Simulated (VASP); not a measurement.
Wanted: the native input for a VASP 6.6.1 run.

* Task: relaxation of cell and atoms
* Functional: PBE
* Potentials or basis: VASP PAW PBE potentials, release 64 (Zn, S)
* Cutoff: 600 eV
* k mesh: 10 × 10 × 10
* Occupations: gaussian, width 0.01 eV
* Spin: no spin polarisation
* Target pressure: 7 GPa
* Dipole correction: no
* Further INCAR settings: ALGO = Normal; EDIFF = 1e-07; IBRION = 2; EDIFFG = -0.001; NSW = 80; ISIF = 3

The structure of ZnS lies in POSCAR:

```
ZnS
1.0
    0.0000000000      2.7216977295      2.7216977295
    2.7216977295      0.0000000000      2.7216977295
    2.7216977295      2.7216977295      0.0000000000
Zn S
1 1
Direct
    0.0000000000      0.0000000000      0.0000000000
    0.7500000000      0.7500000000      0.7500000000
```

The input as run:

INCAR

```
SYSTEM = ZnS
PREC     = Accurate       ! precision mode
ENCUT    = 600            ! plane-wave cutoff, eV
EDIFF    = 1E-7           ! SCF threshold, eV
ISMEAR   = 0              ! smearing method
SIGMA    = 0.01           ! smearing width, eV
LREAL    = .False.        ! projectors in reciprocal space
LASPH    = .True.         ! aspherical terms in the spheres
NELM     = 60             ! most SCF steps
ALGO     = Normal         ! electronic algorithm
ISIF     = 3              ! what is computed and relaxed
LWAVE    = .False.        ! write WAVECAR
LCHARG   = .False.        ! write CHGCAR
GGA      = PE             ! functional
IBRION   = 2              ! ionic algorithm
NSW      = 80             ! ionic steps
EDIFFG   = -0.001         ! ionic threshold
PSTRESS  = 70.0
```

KPOINTS

```
Automatic mesh
0
Gamma
  10 10 10
  0 0 0
```

Potentials or basis: VASP PAW PBE potentials, release 64 (Zn, S).

The run is started by

```bash
$ cat potpaw_PBE.64/Zn/POTCAR potpaw_PBE.64/S/POTCAR > POTCAR
$ mpirun -np 1 vasp_std > vasp.out
```

Results of the run:

```yaml
Relaxed_volume: 18.58 Å³/atom
Relaxed_cell: a = 3.746 Å, b = 3.746 Å, c = 3.746 Å, α = 60.00°, β = 60.00°, γ = 60.00°
Space_group_after_relaxing_to_0.1_Å: F-43m (No. 216)
Energy_change_on_relaxing_the_run_minimises_the_enthalpy: +32.7 meV/atom
Ionic_steps: 8
Pressure_after_relaxing: 7.0 GPa
Band_gap_on_the_k_mesh: 2.38 eV
```

Caveat: the cell is relaxed towards a set pressure, so the run minimises the enthalpy, not the energy.

Run time: 110 s on 1 thread of Intel(R) Xeon(R) Platinum 8259CL CPU @ 2.50GHz (Skylake/Cascade Lake), with other jobs on the host, peak memory 0.2 GiB.
